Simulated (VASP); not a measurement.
Input of a VASP 6.6.1 run:

INCAR

```
SYSTEM = GeHSe2
PREC = Accurate
ENCUT = 410
EDIFF = 1E-6
ISMEAR = 0
SIGMA = 0.1
LREAL = .FALSE.
LASPH = .TRUE.
NELM = 200
ALGO = Normal
ISIF = 2
LWAVE = .FALSE.
LCHARG = .TRUE.
ISPIN = 2
MAGMOM = 0 0 0 1
LORBIT = 11
LDIPOL = .TRUE.
IDIPOL = 3
DIPOL = 0.5 0.5 0.308
GGA = PE
IVDW = 12
LELF = .TRUE.
LVHAR = .TRUE.
LVACPOTAV = .TRUE.
NBANDS = 26
GGA_COMPAT = .FALSE.
NELMDL = -8
```

File KPOINTS:

```
Automatic mesh
0
G
  9 9 1
  0 0 0
```

The input POSCAR:

```
GeHSe2
1.0
    3.4909736799      0.0000000000      0.0000000000
   -1.7454868399      3.0232718907      0.0000000000
    0.0000000000      0.0000000000     20.3695043831
Ge Se H
1 2 1
Direct
    0.0000000000      0.0000000000      0.2790815174
    0.3333333333      0.6666666667      0.3617910502
    0.3333333333      0.6666666667      0.1963719845
    1.1111111111     -0.1111111111      0.3956652175
```

Potentials or basis: VASP PAW PBE potentials, release 64 (Ge_d, Se, H).

The run is started by

```console
$ cat potpaw_PBE.64/Ge_d/POTCAR potpaw_PBE.64/Se/POTCAR potpaw_PBE.64/H/POTCAR > POTCAR
$ mpirun -np 1 vasp_std > vasp.out
```

(1) What does it give for the dispersion energy per atom?

(2) Estimate the net moment.

(3) What does it give for the largest force?

Answers

(1) -0.215 eV.

(2) 0.00 μB per cell.

(3) 2.501 eV/Å.

The PBE+D3(BJ) single point behind this (4 atoms in its input) needed 10 min of wall time on one MPI rank of virtual AMD Turin. The host was shared with other jobs, which can slow a run.
